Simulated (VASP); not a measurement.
# Ni in VASP: notebook, part 2 of 2

VASP 6.6.1. Earlier steps stand in the parts before.

### Step 4. Electric field gradients, PBE, collinear spin, ferromagnetic start (volume scaled by 0.96)

Input file INCAR:

```
SYSTEM = Ni
ALGO     = Normal         ! electronic algorithm
EDIFF    = 1E-8           ! SCF threshold, eV
ENCUT    = 520            ! plane-wave cutoff, eV
GGA      = PE             ! functional
ISIF     = 2              ! what is computed and relaxed
ISMEAR   = -1             ! smearing method
ISPIN    = 2              ! spin polarisation
LASPH    = .TRUE.         ! aspherical terms in the spheres
LCHARG   = .FALSE.        ! write CHGCAR
LEFG     = .TRUE.       
LMAXMIX  = 4              ! l up to which the mixer works
LORBIT   = 11             ! projections on sites
LREAL    = .FALSE.        ! projectors in reciprocal space
LWAVE    = .FALSE.        ! write WAVECAR
MAGMOM   = 1.5            ! initial moments
NBANDS   = 15             ! bands
NELM     = 150            ! most SCF steps
PREC     = Accurate       ! precision mode
SIGMA    = 0.08           ! smearing width, eV
```

Input file KPOINTS:

```
k-points
0
G
  18 18 18
  0 0 0
```

Input file POSCAR:

```
Ni
1.0
   -1.3819861724      1.3819861724      1.3819861724
    1.3819861724     -1.3819861724      1.3819861724
    1.3819861724      1.3819861724     -1.3819861724
Ni
1
Direct
    0.0000000000      0.0000000000      0.0000000000
```

Potentials or basis: VASP PAW PBE potentials, release 64 (Ni).

On the command line:

```sh
> cat potpaw_PBE.64/Ni/POTCAR > POTCAR
> mpirun -np 1 vasp_std > vasp.out
```

OUTCAR:

```text
SYSTEM = Ni
   EDIFF = 1E-8
   ENCUT = 520
   GGA = PE
   ISIF = 2
   ISMEAR = -1
   ISPIN = 2
   LASPH = .TRUE.
   LORBIT = 11
   LREAL = .FALSE.
   NELM = 150
   PREC = Accurate

 ion  position               nearest neighbor table
   1  0.000  0.000  0.000-

  LATTYP: Found a body centered cubic cell.
 ALAT       =     2.7639723448

  Lattice vectors:

 A1 = (  -1.3819861724,   1.3819861724,   1.3819861724)
 A2 = (   1.3819861724,  -1.3819861724,   1.3819861724)
 A3 = (   1.3819861724,   1.3819861724,  -1.3819861724)

Analysis of symmetry for initial positions (statically):
=====================================================================
 Subroutine PRICEL returns:
 Original cell was already a primitive cell.

 Routine SETGRP: Setting up the symmetry group for a
 body centered cubic supercell.

 Subroutine GETGRP returns: Found 48 space group operations
 (whereof 48 operations were pure point group operations)
 out of a pool of 48 trial point group operations.

The static configuration has the point symmetry O_h .

Analysis of symmetry for dynamics (positions and initial velocities):
=====================================================================
 Subroutine PRICEL returns:
 Original cell was already a primitive cell.

 Routine SETGRP: Setting up the symmetry group for a
 body centered cubic supercell.

 Subroutine GETGRP returns: Found 48 space group operations
 (whereof 48 operations were pure point group operations)
 out of a pool of 48 trial point group operations.

[... 1028 lines left out ...]
      8      26.3551      0.00000
      9      29.7826      0.00000
     10      35.7220      0.00000
     11      40.6109      0.00000
     12      44.0764      0.00000
     13      49.9396      0.00000
     14      53.4795      0.00000
     15      56.8961      0.00000

 [... further k-points ...]

------------------------ aborting loop because EDIFF is reached ----------------------------------------

  FORCE on cell =-STRESS in cart. coord.  units (eV):
  Direction    XX          YY          ZZ          XY          YZ          ZX
  --------------------------------------------------------------------------------------
  -------------------------------------------------------------------------------------
  Total        0.5513562      0.5513562      0.5513562      0.0000000      0.0000000     -0.0000000
  in kB       83.6703844     83.6703844     83.6703844      0.0000000      0.0000000     -0.0000000
  external PRESSURE =      83.6703844 kB  Pullay stress =       0.0000000 kB

 VOLUME and BASIS-vectors are now :
 -----------------------------------------------------------------------------
  energy-cutoff  :      520.00
  volume of cell :       10.56
      direct lattice vectors                 reciprocal lattice vectors
    -1.381986172  1.381986172  1.381986172     0.000000000  0.361798121  0.361798121
     1.381986172 -1.381986172  1.381986172     0.361798121  0.000000000  0.361798121
     1.381986172  1.381986172 -1.381986172     0.361798121  0.361798121  0.000000000

 POSITION                                       TOTAL-FORCE (eV/Angst)
 -----------------------------------------------------------------------------------
      0.00000      0.00000      0.00000         0.000000     -0.000000      0.000000
 -----------------------------------------------------------------------------------
    total drift:                                0.000000      0.000000      0.000000

  FREE ENERGIE OF THE ION-ELECTRON SYSTEM (eV)
  ---------------------------------------------------
  free  energy   TOTEN  =        -5.3824991792 eV

  energy  without entropy=       -5.3461459698  energy(sigma->0) =       -5.36432257

 Electric field gradients (V/A^2)
---------------------------------------------------------------------
 ion       V_xx      V_yy      V_zz      V_xy      V_xz      V_yz
---------------------------------------------------------------------
   1       0.000    -0.000    -0.000     0.000     0.000     0.000
---------------------------------------------------------------------

 Electric field gradients after diagonalization (V/A^2)
 (convention: |V_zz| > |V_xx| > |V_yy|)
----------------------------------------------------------------------
 ion       V_xx      V_yy      V_zz     asymmetry (V_yy - V_xx)/ V_zz
----------------------------------------------------------------------
   1      -0.000    -0.000     0.000       0.000
----------------------------------------------------------------------

           NMR quadrupolar parameters

 Cq : quadrupolar parameter    Cq=e*Q*V_zz/h
 eta: asymmetry parameters     (V_yy - V_xx)/ V_zz
 Q  : nuclear electric quadrupole moment in mb (millibarn)
----------------------------------------------------------------------
 ion       Cq(MHz)       eta       Q (mb)
----------------------------------------------------------------------
   1       0.000       0.000       1.000
----------------------------------------------------------------------

 total charge

# of ion       s       p       d       tot
------------------------------------------
    1        0.504   0.516   8.348   9.369

 magnetization (x)

# of ion       s       p       d       tot
------------------------------------------
    1       -0.004  -0.016   0.549   0.529
```

OSZICAR:

```text
N       E                     dE             d eps       ncg     rms          rms(c)
DAV:   1     0.341175243829E+02    0.34118E+02   -0.41808E+03 12414   0.863E+02
DAV:   2    -0.481406254872E+01   -0.38932E+02   -0.36234E+02 13191   0.165E+02
DAV:   3    -0.625374115793E+01   -0.14397E+01   -0.14265E+01 14563   0.310E+01
DAV:   4    -0.626207758498E+01   -0.83364E-02   -0.83350E-02 14270   0.227E+00
DAV:   5    -0.626216773013E+01   -0.90145E-04   -0.90143E-04 14675   0.210E-01    0.105E+01
DAV:   6    -0.565587582001E+01    0.60629E+00   -0.11033E+01 16789   0.378E+01    0.545E+00
DAV:   7    -0.539983403906E+01    0.25604E+00   -0.19083E+00 15637   0.139E+01    0.203E+00
DAV:   8    -0.538512167108E+01    0.14712E-01   -0.27968E-02 15479   0.111E+00    0.957E-01
DAV:   9    -0.538299124177E+01    0.21304E-02   -0.11863E-03 19121   0.209E-01    0.280E-01
DAV:  10    -0.538247776958E+01    0.51347E-03   -0.68144E-04 18897   0.156E-01    0.558E-02
DAV:  11    -0.538249648488E+01   -0.18715E-04   -0.14719E-05 13920   0.316E-02    0.259E-02
DAV:  12    -0.538249839457E+01   -0.19097E-05   -0.17207E-05 18196   0.378E-02    0.114E-02
DAV:  13    -0.538249881186E+01   -0.41729E-06   -0.31075E-07 13835   0.675E-03    0.557E-03
DAV:  14    -0.538249922696E+01   -0.41510E-06   -0.53491E-07 16863   0.672E-03    0.152E-03
DAV:  15    -0.538249919840E+01    0.28561E-07   -0.22481E-08 12615   0.122E-03    0.237E-04
DAV:  16    -0.538249918298E+01    0.15422E-07   -0.21709E-09  8524   0.462E-04    0.235E-04
DAV:  17    -0.538249917917E+01    0.38062E-08   -0.88082E-10  6795   0.286E-04
   1 F= -.53824992E+01 E0= -.53643226E+01  d E =-.363532E-01  mag=     0.5235
```

Wall time 58 s (1 thread of Intel Xeon 6975P-C, shared host); peak memory 0.16 GiB.

What came out:

- Free energy: -5.3825 eV
- Pressure: 8.4 GPa
- Net moment: 0.52 μB per cell
- Site moments: Ni +0.53 μB
- Valence electrons inside the program's atomic spheres: Ni 9.37

Caveat: without QUAD_EFG the Cq values of the log hold for a quadrupole moment of 1 mb, not for the nuclei.

### Step 5. Summary

```csv
cell,gap on the mesh (eV),pressure (GPa),moment (μB)
"a = 2.427 Å, angles 110.3, 110.3, 107.9°, 1 atom",none,-0.1,0.56
"a = 2.459 Å, angles 110.5°, 1 atom",none,1.1,0.54
"a = 2.394 Å, angles 109.5°, 1 atom",none,8.4,0.52
```

Alike in all rows: task electric field gradients; level PBE; potentials or basis VASP PAW PBE potentials, release 64 (Ni); spin collinear, ferromagnetic start; k mesh 18 × 18 × 18; cutoff (eV) 520; smearing fermi-dirac 0.08 eV.

Total energies depend on the potentials used, so only differences within one code and one set of settings carry meaning.
